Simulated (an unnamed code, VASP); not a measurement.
**TaSi: VASP beside the unnamed code**

```
Ta Si
1.0
     2.96818    0.00000    0.00000
     0.00000    2.96818    0.00000
     0.00000    0.00000    2.96818
Ta Si
1 1
Direct
  0.00000 0.00000 0.00000
  0.50000 0.50000 0.50000
```

Alike in both runs: task relaxation of cell and atoms; functional PBEsol; k mesh 14 × 14 × 14; occupations fermi-dirac, width 0.05 eV; no spin polarisation.

|  | VASP | unnamed code |
| --- | --- | --- |
| version | VASP 6.6.1 | unnamed code |
| potentials or method | VASP PAW PBE potentials, release 64 (Ta_pv, Si) | PAW with the unnamed code's default frozen-core files, scalar-relativistic |
| plane-wave cutoff (eV) | 600 | 420 |
| valence electrons in the cell | 15 | 17 |

The unnamed code gave:

| Item | Value |
| --- | --- |
| gap on the k mesh at the Fermi level, each at its own relaxed structure (eV) | none |
| relaxed volume (Å³/atom) | 15.25 |
| relaxed cell length with the largest relative difference (Å) | 3.124 |

Problem. Which values does VASP return?

Solution. gap on the k mesh at the Fermi level, each at its own relaxed structure (eV): none; relaxed volume (Å³/atom): 15.28; relaxed cell length with the largest relative difference (Å): 3.126.

VASP's potentials were made for PBE, not for PBEsol. A gap of «none» marks a metal or a gap that the smearing closes. VASP's potentials hold 15 valence electrons a cell and the unnamed code's 17, so a difference there can come from the potentials and not from the codes. The unnamed code's warnings: stress scf threshold loose.

Spin-orbit coupling is off throughout. Noted on VASP's run: the volume moved by over 15 %.

How long it took:

|  | VASP | unnamed code |
| --- | --- | --- |
| wall time | not given | 20 s |
| run on | 1 core | 1 thread |
| processor | Intel Xeon 6975P-C (Granite Rapids) | Arm Neoverse V1 |
| launch command | `mpirun -np 1 vasp_std > vasp.out` | `dft run input.yaml --threads 1 --pin off --max-ram 2048MiB --backend cpu --events-out ev --progress --plain --runs-dir out` |

Each run was timed once on a shared host, so it is rough. The unnamed code's time covers its whole relaxation, of 7 steps. The unnamed code was a development build.
